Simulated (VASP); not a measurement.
# Fe (P6_3/mmc) in VASP: notebook

Runs on Fe. Level: PBEsol. Tasks: single point.

All numbers are computed with VASP 6.6.1; they aren't measurements. Logs are shortened: lines on timing, memory, paths and dates and some standing lists are left out, and cuts for length are marked.

## 1. The cell of the first run

It takes space group P6_3/mmc (No. 194, hexagonal). Conventional cell: a = 2.482 Å, b = 2.482 Å, c = 3.917 Å, α = 90.00°, β = 90.00°, γ = 120.00°. Within 3.2 Å of Fe (site symmetry -6m2) lie 12 Fe at 2.43 to 2.48 Å.

This isn't the form of Fe at room conditions, which is bcc.

## 2. Single point, PBEsol (10.45 Å³/atom)

File INCAR:

```
  PREC = Accurate
  ENCUT = 520
  EDIFF = 1E-6
  ISMEAR = -1
  SIGMA = 0.08
  LREAL = False
  LASPH = True
  NELM = 60
  ALGO = Normal
  ISIF = 2
  LWAVE = False
  LCHARG = False
  GGA = PS
  NBANDS = 15
```

File KPOINTS:

```
regular mesh
0
Gamma
  17 17 10
```

File POSCAR:

```
Fe
1.0
    2.4818982858      0.0000000000      0.0000000000
   -1.2409491429      2.1493869651      0.0000000000
    0.0000000000      0.0000000000      3.9172856485
Fe
2
Direct
    0.3333333333      0.6666666667      0.2500000000
    0.6666666667      0.3333333333      0.7500000000
```

Potentials or basis: VASP PAW PBE potentials, release 64 (Fe).

Launch:

```console
$ cat potpaw_PBE.64/Fe/POTCAR > POTCAR
$ mpirun -np 1 vasp_std > vasp.out
```

OUTCAR:

```text
PREC = Accurate
   ENCUT = 520
   EDIFF = 1E-6
   ISMEAR = -1
   LREAL = False
   LASPH = True
   NELM = 60
   ISIF = 2
   GGA = PS

 ion  position               nearest neighbor table
   1  0.333  0.667  0.250-   2 2.43   2 2.43   2 2.43   2 2.43   2 2.43   2 2.43
   2  0.667  0.333  0.750-   1 2.43   1 2.43   1 2.43   1 2.43   1 2.43   1 2.43

  LATTYP: Found a hexagonal cell.
 ALAT       =     2.4818982858
 C/A-ratio  =     1.5783425416

  Lattice vectors:

 A1 = (   2.4818982858,   0.0000000000,   0.0000000000)
 A2 = (  -1.2409491429,   2.1493869651,   0.0000000000)
 A3 = (   0.0000000000,   0.0000000000,   3.9172856485)

Analysis of symmetry for initial positions (statically):
=====================================================================
 Subroutine PRICEL returns:
 Original cell was already a primitive cell.

 Routine SETGRP: Setting up the symmetry group for a
 hexagonal supercell.

 Subroutine GETGRP returns: Found 24 space group operations
 (whereof 12 operations were pure point group operations)
 out of a pool of 24 trial point group operations.

The static configuration has the point symmetry D_3d.
 The point group associated with its full space group is D_6h.

Analysis of symmetry for dynamics (positions and initial velocities):
=====================================================================
 Subroutine PRICEL returns:
 Original cell was already a primitive cell.

 Routine SETGRP: Setting up the symmetry group for a
 hexagonal supercell.

 Subroutine GETGRP returns: Found 24 space group operations
 (whereof 12 operations were pure point group operations)
 out of a pool of 24 trial point group operations.

The dynamic configuration has the point symmetry D_3d.
 The point group associated with its full space group is D_6h.

 Subroutine INISYM returns: Found 24 space group operations
 (whereof 12 operations are pure point group operations),
 and found     1 'primitive' translations

----------------------------------------------------------------------------------------

                                     Primitive cell

  volume of cell :      20.8970

  direct lattice vectors                    reciprocal lattice vectors
     2.481898286  0.000000000  0.000000000     0.402917398  0.232624468  0.000000000
    -1.240949143  2.149386965  0.000000000     0.000000000  0.465248937  0.000000000
     0.000000000  0.000000000  3.917285649     0.000000000  0.000000000  0.255278805

  length of vectors
[... 92 lines left out ...]
   PSTRESS=    0.0 pullay stress
   NELECT =      16.0000    total number of electrons
   NUPDOWN=      -1.0000    fix difference up-down
   EMIN   =  10.00;   EMAX   =-10.00  energy-range for DOS
   EFERMI =   0.00;   METHOD = LEGACY
   ISMEAR =    -1;   SIGMA  =   0.08  broadening in eV -4-tet -1-fermi 0-gaus
   EFERMI_NEDOS =   21; number of points for ismear=-14 and -15
   IALGO  =     38    algorithm
   IMIX   =      4    mixing-type and parameters
     AMIX     =   0.40;   BMIX     =  1.00
     AMIX_MAG =   1.60;   BMIX_MAG =  1.00
  volume/ion in A,a.u.               =      10.45        70.51
  Fermi-wavevector in a.u.,A,eV,Ry     =   1.497684  2.830213 30.518652  2.243058
  Thomas-Fermi vector in A             =   2.609540
   LORBIT       =      0    0 simple, 1 ext, 2 COOP (PROOUT), +10 PAW based schemes
   GGA     = PS    functional components
   LHFCALC =     F    Hartree Fock is set to
   AEXX    =    0.0000 exact exchange contribution
   IVDW    =     0    specifies the selected vdW correction
   LEPSILON=     F    determine dielectric tensor
   LRPA    =     F    only Hartree local field effects (RPA)
 non-spin polarized calculation
  energy-cutoff  :      520.00
  volume of cell :       20.90
 maximum number of plane-waves:       576
   NGX =  9   NGY =  9   NGZ = 15

 number of electron      15.9999995 magnetization

 Free energy of the ion-electron system (eV)
  ---------------------------------------------------
  ext. energy  EPLUGINS =         0.00000000
  ---------------------------------------------------
  free energy    TOTEN  =       -17.82105771 eV

  energy without entropy =      -17.76314805  energy(sigma->0) =      -17.79210288

 E-fermi :   6.4621     XC(G=0): -13.8058

 val. band max:        6.4588109551   @ k =   0.2941  -0.0000   0.0000
 cond. band min:       6.4628789409   @ k =   0.2941  -0.0000   0.2000
 fundamental gap:      0.0040679858
 Fermi energy:         6.4620948664

 k-point     1 :       0.0000    0.0000    0.0000
  band No.  band energies     occupation
      1      -2.3504      2.00000
      2       1.6546      2.00000
      3       4.8649      2.00000
      4       4.8649      2.00000
      5       4.9965      2.00000
      6       5.3167      2.00000
      7       5.3167      2.00000
      8       5.6393      1.99993
      9       5.6393      1.99993
     10       6.9833      0.00296
     11       7.1531      0.00035
     12       7.1531      0.00035
     13      14.9833      0.00000
     14      28.1291      0.00000
[... 401 lines left out ...]
      2       2.9167      2.00000
      3       3.2416      2.00000
      4       3.4242      2.00000
      5       4.6357      2.00000
      6       5.0092      2.00000
      7       5.3810      2.00000
      8       6.0133      1.99271
      9       6.5684      0.41878
     10       7.0686      0.00102
     11       7.3583      0.00003
     12      13.6072      0.00000
     13      15.4580      0.00000
     14      19.5628      0.00000
     15      20.2389      0.00000

 [... further k-points ...]

------------------------ aborting loop because EDIFF is reached ----------------------------------------

  FORCE on cell =-STRESS in cart. coord.  units (eV):
  Direction    XX          YY          ZZ          XY          YZ          ZX
  --------------------------------------------------------------------------------------
  -------------------------------------------------------------------------------------
  Total       -2.2948171     -2.2948171     -2.2965804      0.0000000      0.0000000      0.0000000
  in kB     -175.9441522   -175.9441522   -176.0793405      0.0000000      0.0000000      0.0000000
  external PRESSURE =    -175.9892149 kB  Pullay stress =       0.0000000 kB

 VOLUME and BASIS-vectors are now :
 -----------------------------------------------------------------------------
  energy-cutoff  :      520.00
  volume of cell :       20.90
      direct lattice vectors                 reciprocal lattice vectors
     2.481898286  0.000000000  0.000000000     0.402917398  0.232624468  0.000000000
    -1.240949143  2.149386965  0.000000000     0.000000000  0.465248937  0.000000000
     0.000000000  0.000000000  3.917285649     0.000000000  0.000000000  0.255278805

 POSITION                                       TOTAL-FORCE (eV/Angst)
 -----------------------------------------------------------------------------------
     -0.00000      1.43292      0.97932        -0.000000      0.000000      0.000000
      1.24095      0.71646      2.93796         0.000000     -0.000000      0.000000
 -----------------------------------------------------------------------------------
    total drift:                               -0.000000      0.000000     -0.000000

  FREE ENERGIE OF THE ION-ELECTRON SYSTEM (eV)
  ---------------------------------------------------
  free  energy   TOTEN  =       -17.8210577085 eV

  energy  without entropy=      -17.7631480489  energy(sigma->0) =      -17.79210288
```

stdout:

```text
POSCAR found type information on POSCAR Fe
 POSCAR found :  1 types and       2 ions
 scaLAPACK will be used
 -----------------------------------------------------------------------------
|                                                                             |
|                                                                             |
|     You enforced a specific xc type in the INCAR file but a different       |
|     I HOPE YOU KNOW WHAT YOU ARE DOING!                                     |
|                                                                             |
 -----------------------------------------------------------------------------

 LDA part: xc-table for (Slater+PW92), standard interpolation
 POSCAR, INCAR and KPOINTS ok, starting setup
 FFT: planning ... GRIDC
 FFT: planning ... GRID_SOFT
 FFT: planning ... GRID
 WAVECAR not read
 entering main loop
```

It took 91 s on 1 thread of Intel Xeon 8259CL, shared host; peak memory 0.17 GiB.

Results:

```
Free energy            : -17.8211 eV
Pressure               : -17.6 GPa
Band gap on the k mesh : zero (bands 8 and 9 overlap by 1.76 eV)
```

Levels at points of the mesh, in eV from the Fermi level:
```tsv
k point	band 6	band 7	band 8	band 9	band 10	band 11
(0.00, 0.00, 0.00)	-1.15	-1.15	-0.82	-0.82	0.52	0.69
(0.00, 0.00, 0.50)	-1.71	-1.71	-1.71	0.31	0.31	0.31
```

Caveat: the cell stands under tension; the PAW data sets were made with another functional, which shifts forces and pressure a little; the run has no spin polarisation.

## 3. Single point, PBEsol (equal xx and yy strain of +3 %)

File INCAR:

```
SYSTEM = Fe
  PREC = Accurate
  ENCUT = 520
  EDIFF = 1E-7
  ISMEAR = -1
  SIGMA = 0.08
  LREAL = .FALSE.
  LASPH = .TRUE.
  NELM = 80
  ALGO = Normal
  ISIF = 2
  LWAVE = .FALSE.
  LCHARG = .FALSE.
  GGA = PS
  NBANDS = 15
```

File KPOINTS:

```
Automatic mesh
0
G
  17 17 10
  0 0 0
```

File POSCAR:

```
Fe
1.0
    2.5071823129      0.0000000000      0.0000000000
   -1.2535911564      2.1712835749      0.0000000000
    0.0000000000      0.0000000000      3.8419344700
Fe
2
Direct
    0.3333333333      0.6666666667      0.2500000000
    0.6666666667      0.3333333333      0.7500000000
```

Potentials or basis: VASP PAW PBE potentials, release 64 (Fe).

Launch:

```console
$ cat potpaw_PBE.64/Fe/POTCAR > POTCAR
$ mpirun -np 1 vasp_std > vasp.out
```

OUTCAR:

```text
SYSTEM = Fe
   PREC = Accurate
   ENCUT = 520
   EDIFF = 1E-7
   ISMEAR = -1
   LREAL = .FALSE.
   LASPH = .TRUE.
   NELM = 80
   ISIF = 2
   GGA = PS

 ion  position               nearest neighbor table
   1  0.333  0.667  0.250-   2 2.41   2 2.41   2 2.41   2 2.41   2 2.41   2 2.41
   2  0.667  0.333  0.750-   1 2.41   1 2.41   1 2.41   1 2.41   1 2.41   1 2.41

  LATTYP: Found a hexagonal cell.
 ALAT       =     2.5071823129
 C/A-ratio  =     1.5323713997

  Lattice vectors:

 A1 = (   2.5071823129,   0.0000000000,   0.0000000000)
 A2 = (  -1.2535911564,   2.1712835749,   0.0000000000)
 A3 = (   0.0000000000,   0.0000000000,   3.8419344700)

Analysis of symmetry for initial positions (statically):
=====================================================================
 Subroutine PRICEL returns:
 Original cell was already a primitive cell.

 Routine SETGRP: Setting up the symmetry group for a
 hexagonal supercell.

 Subroutine GETGRP returns: Found 24 space group operations
 (whereof 12 operations were pure point group operations)
 out of a pool of 24 trial point group operations.

The static configuration has the point symmetry D_3d.
 The point group associated with its full space group is D_6h.

Analysis of symmetry for dynamics (positions and initial velocities):
=====================================================================
 Subroutine PRICEL returns:
 Original cell was already a primitive cell.

 Routine SETGRP: Setting up the symmetry group for a
 hexagonal supercell.

 Subroutine GETGRP returns: Found 24 space group operations
 (whereof 12 operations were pure point group operations)
 out of a pool of 24 trial point group operations.

The dynamic configuration has the point symmetry D_3d.
 The point group associated with its full space group is D_6h.

 Subroutine INISYM returns: Found 24 space group operations
 (whereof 12 operations are pure point group operations),
[... 122 lines left out ...]
   LHFCALC =     F    Hartree Fock is set to
   AEXX    =    0.0000 exact exchange contribution
   IVDW    =     0    specifies the selected vdW correction
   LEPSILON=     F    determine dielectric tensor
   LRPA    =     F    only Hartree local field effects (RPA)
 non-spin polarized calculation
  energy-cutoff  :      520.00
  volume of cell :       20.91
 maximum number of plane-waves:       579
 NGX is ok and might be reduce to    20
   NGX =  9   NGY =  9   NGZ = 15

 number of electron      15.9999996 magnetization

 Free energy of the ion-electron system (eV)
  ---------------------------------------------------
  ext. energy  EPLUGINS =         0.00000000
  ---------------------------------------------------
  free energy    TOTEN  =       -17.80429132 eV

  energy without entropy =      -17.74713366  energy(sigma->0) =      -17.77571249

 E-fermi :   6.4570     XC(G=0): -13.7987

 val. band max:        6.4558304786   @ k =   0.3529   0.2941   0.3000
 cond. band min:       6.4698879714   @ k =   0.3529   0.0588   0.3000
 fundamental gap:      0.0140574928
 Fermi energy:         6.4569675049

 k-point     1 :       0.0000    0.0000    0.0000
  band No.  band energies     occupation
      1      -2.3513      2.00000
      2       1.6575      2.00000
      3       4.8369      2.00000
      4       4.8369      2.00000
      5       5.1712      2.00000
      6       5.3352      2.00000
      7       5.3352      2.00000
      8       5.4958      1.99999
      9       5.4958      1.99999
     10       7.1515      0.00034
     11       7.1515      0.00034
     12       7.3560      0.00003
     13      15.3980      0.00000
     14      27.7330      0.00000
[... 401 lines left out ...]
      2       2.8295      2.00000
      3       3.2730      2.00000
      4       3.3906      2.00000
      5       4.5720      2.00000
      6       5.0987      2.00000
      7       5.3542      2.00000
      8       6.1293      1.96727
      9       6.5000      0.73722
     10       7.0119      0.00194
     11       7.4193      0.00001
     12      13.8248      0.00000
     13      15.7907      0.00000
     14      19.2132      0.00000
     15      19.9056      0.00000

 [... further k-points ...]

------------------------ aborting loop because EDIFF is reached ----------------------------------------

  FORCE on cell =-STRESS in cart. coord.  units (eV):
  Direction    XX          YY          ZZ          XY          YZ          ZX
  --------------------------------------------------------------------------------------
  -------------------------------------------------------------------------------------
  Total       -2.7564638     -2.7564638     -1.2586455     -0.0000000     -0.0000000      0.0000000
  in kB     -211.1594236   -211.1594236    -96.4187708     -0.0000000     -0.0000000      0.0000000
  external PRESSURE =    -172.9125393 kB  Pullay stress =       0.0000000 kB

 VOLUME and BASIS-vectors are now :
 -----------------------------------------------------------------------------
  energy-cutoff  :      520.00
  volume of cell :       20.91
      direct lattice vectors                 reciprocal lattice vectors
     2.507182313  0.000000000  0.000000000     0.398854122  0.230278535  0.000000000
    -1.253591156  2.171283575  0.000000000     0.000000000  0.460557069  0.000000000
     0.000000000  0.000000000  3.841934470     0.000000000  0.000000000  0.260285543

 POSITION                                       TOTAL-FORCE (eV/Angst)
 -----------------------------------------------------------------------------------
     -0.00000      1.44752      0.96048         0.000000     -0.000000      0.000000
      1.25359      0.72376      2.88145        -0.000000      0.000000      0.000000
 -----------------------------------------------------------------------------------
    total drift:                               -0.000000      0.000000     -0.000000

  FREE ENERGIE OF THE ION-ELECTRON SYSTEM (eV)
  ---------------------------------------------------
  free  energy   TOTEN  =       -17.8042913230 eV

  energy  without entropy=      -17.7471336564  energy(sigma->0) =      -17.77571249
```

Wall time 95 s (1 thread of Intel Xeon 8259CL, shared host); peak memory 0.18 GiB.

What came out:

```yaml
Free_energy: -17.8043 eV
Pressure: -17.3 GPa
Band_gap_on_the_k_mesh: zero (bands 8 and 9 overlap by 1.74 eV)
```

Stress tensor (GPa, compression positive):
```
-21.12   0.00   0.00
  0.00 -21.12   0.00
  0.00   0.00  -9.64
```

Caveat: the cell differs from its parent crystal (equal xx and yy strain of +3 %); the cell stands under tension; the PAW data sets were made with another functional, which shifts forces and pressure a little; the run has no spin polarisation.
